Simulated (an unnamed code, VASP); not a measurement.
## Cu: VASP beside the unnamed code

The input INCAR:

```
SYSTEM = Cu
PREC = Accurate
ENCUT = 520
EDIFF = 1E-7
ISMEAR = -1
SIGMA = 0.1
LREAL = .False.
LASPH = .True.
NELM = 100
ALGO = Normal
ISIF = 2
LWAVE = .False.
LCHARG = .False.
LDIPOL = .True.
IDIPOL = 3
DIPOL = 0.5 0.5 0.500
GGA = PE
NBANDS = 30
```

Contents of KPOINTS:

```
Automatic mesh
0
Gamma
  14 14 1
  0 0 0
```

File POSCAR:

```
Cu
1.0
    2.5665139637      0.0000000000      0.0000000000
    0.0000000000      2.5665139637      0.0000000000
    0.0000000000      0.0000000000     21.4444000000
Cu
4
Direct
    0.2500000000      0.2500000000      0.3730578080
    0.7500000000      0.7500000000      0.4576859357
    0.2500000000      0.2500000000      0.5423140638
    0.7500000000      0.7500000000      0.6269421920
```

Input for the unnamed code:

```yaml
crystal:
  lattice:
    - [2.5665139637, 0.0, 0.0]
    - [0.0, 2.5665139637, 0.0]
    - [0.0, 0.0, 21.4444]
  atoms:
    - { symbol: Cu, position: [0.25, 0.25, 0.373057808] }
    - { symbol: Cu, position: [0.75, 0.75, 0.4576859357] }
    - { symbol: Cu, position: [0.25, 0.25, 0.5423140638] }
    - { symbol: Cu, position: [0.75, 0.75, 0.626942192] }
kpoints:
  mp_grid: { grid: [14, 14, 1] }
scf:
  occupations: { method: fermi_dirac, width: 0.1 }
hamiltonian:
  xc: pbe
  pseudopotentials: { kind: paw }
output:
  forces: true
  stress: true
  eigenvalues: true
  populations: true
efield:
  axis: 3
  amplitude: 0
  dipole_correction: true
```

Alike in both runs: task single point; functional PBE; k mesh 14 × 14 × 1; occupations fermi-dirac, width 0.1 eV; no spin polarisation.

|  | VASP | unnamed code |
| --- | --- | --- |
| version | VASP 6.6.1 | unnamed code |
| potentials or method | VASP PAW PBE potentials, release 64 (Cu) | PAW with the unnamed code's default frozen-core files, scalar-relativistic |
| plane-wave cutoff (eV) | 520 | 420 |
| valence electrons in the cell | 44 | 76 |

The unnamed code gave:

| Property | Result |
| --- | --- |
| rms of the force components (eV/Å) | 0.115 |

Which values does VASP return?

rms of the force components (eV/Å): 0.109.

Atom by atom the forces differ by 0.010 eV/Å (rms over components). With one functional, cell and mesh, what is left measures potentials, basis and numerics. VASP's potentials hold 44 valence electrons a cell and the unnamed code's 76, so a difference there can come from the potentials and not from the codes.

Cost of the runs:

|  | VASP | unnamed code |
| --- | --- | --- |
| wall time | not given | 20 s |
| run on | 1 core | 1 thread |
| processor | Intel Xeon Platinum 8488C (Sapphire Rapids) | Intel Xeon Platinum 8375C (Ice Lake) |
| launch command | `mpirun -np 1 vasp_std > vasp.out` | `dft run input.yaml --threads 1 --pin off --max-ram 3584MiB --backend cpu --events-out ev --progress --plain --runs-dir out` |

Each time is that of a single run on a shared host, so it is rough. A time includes anything else that the run computed. The unnamed code was a development build.
